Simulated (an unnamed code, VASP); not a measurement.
## Two plane-wave programs on InH2

The input INCAR:

```
SYSTEM = InH2
PREC     = Accurate       ! precision mode
ENCUT    = 600            ! plane-wave cutoff, eV
EDIFF    = 1E-6           ! SCF threshold, eV
ISMEAR   = 0              ! smearing method
SIGMA    = 0.1            ! smearing width, eV
LREAL    = .False.        ! projectors in reciprocal space
LASPH    = .True.         ! aspherical terms in the spheres
NELM     = 60             ! most SCF steps
ALGO     = Normal         ! electronic algorithm
ISIF     = 3              ! what is computed and relaxed
LWAVE    = .False.        ! write WAVECAR
LCHARG   = .False.        ! write CHGCAR
GGA      = PE             ! functional
IBRION   = 2              ! ionic algorithm
NSW      = 90             ! ionic steps
EDIFFG   = -0.04          ! ionic threshold
```

The input KPOINTS:

```
regular mesh
0
Gamma
  6 6 4
  0 0 0
```

File POSCAR:

```
InH2
1.0
    2.9939750500      0.0000000000      0.0000000000
   -1.4969875300      2.5928584500      0.0000000000
    0.0000000000      0.0000000000      4.8213149900
In H
1 2
Direct
    0.0000000000      0.0000000000      0.0000000000
    0.3333333300      0.6666666700      0.2500000000
    0.6666666700      0.3333333300      0.7500000000
```

Input for the unnamed code:

```yaml
crystal:
  lattice:
    - [2.99397505, 0.0, 0.0]
    - [-1.49698753, 2.59285845, 0.0]
    - [0.0, 0.0, 4.82131499]
  atoms:
    - { symbol: In, position: [0.0, 0.0, 0.0] }
    - { symbol: H, position: [0.33333333, 0.66666667, 0.25] }
    - { symbol: H, position: [0.66666667, 0.33333333, 0.75] }
basis:
  ecutwfc: 420
kpoints:
  mp_grid: { grid: [6, 6, 4] }
hamiltonian:
  xc: pbe
scf:
  occupations: { method: gaussian, width: 0.1 }
  lower_state_search: "off"
output:
  forces: true
  stress: true
  eigenvalues: true
relax:
  adjacent_minimum: "off"
  f_tol: 0.04
  max_steps: 70
  cell: { stress_tol: 0.4 }
```

Change from the starting cell: species swapped into the SnSe2 type (P-3m1, No. 164).

Alike in both runs: task relaxation of cell and atoms; functional PBE; k mesh 6 × 6 × 4; occupations gaussian, width 0.1 eV; no spin polarisation.

|  | VASP | unnamed code |
| --- | --- | --- |
| version | VASP 6.6.1 | unnamed code |
| potentials or method | VASP PAW PBE potentials, release 64 (In_d, H) | scalar-relativistic, plane waves, PAW |
| plane-wave cutoff (eV) | 600 | 420 |
| valence electrons in the cell | 15 | 15 |

The unnamed code gave:

```
gap on the k mesh at the Fermi level, each at its own relaxed structure (eV)  : none
relaxed volume (Å³/atom)                                                      : 14.40
relaxed length of the cell vector where the two differ most in proportion (Å) : 4.144
```

Q: Which values does VASP return?

A: gap on the k mesh at the Fermi level, each at its own relaxed structure (eV): none; relaxed volume (Å³/atom): 14.16; relaxed length of the cell vector where the two differ most in proportion (Å): 4.081.

A gap of «none» marks a metal or a gap that the smearing closes.

The k mesh is coarse, so the values compare programs but aren't converged.

Cost of the runs:

|  | unnamed code | VASP |
| --- | --- | --- |
| wall time | 19 s | not given |
| run on | 1 thread | 1 core |
| processor | Arm Neoverse N1 | Intel Xeon 8259CL |
| launch command | `dft run input.yaml --threads 1 --pin off --max-ram 2560MiB --backend cpu --events-out ev --progress --plain --runs-dir out` | `mpirun -np 1 vasp_std > vasp.out` |

Each time is that of a single run on a shared host, so it is rough. The unnamed code's time covers its whole relaxation, of 11 steps. The unnamed code was a development build.
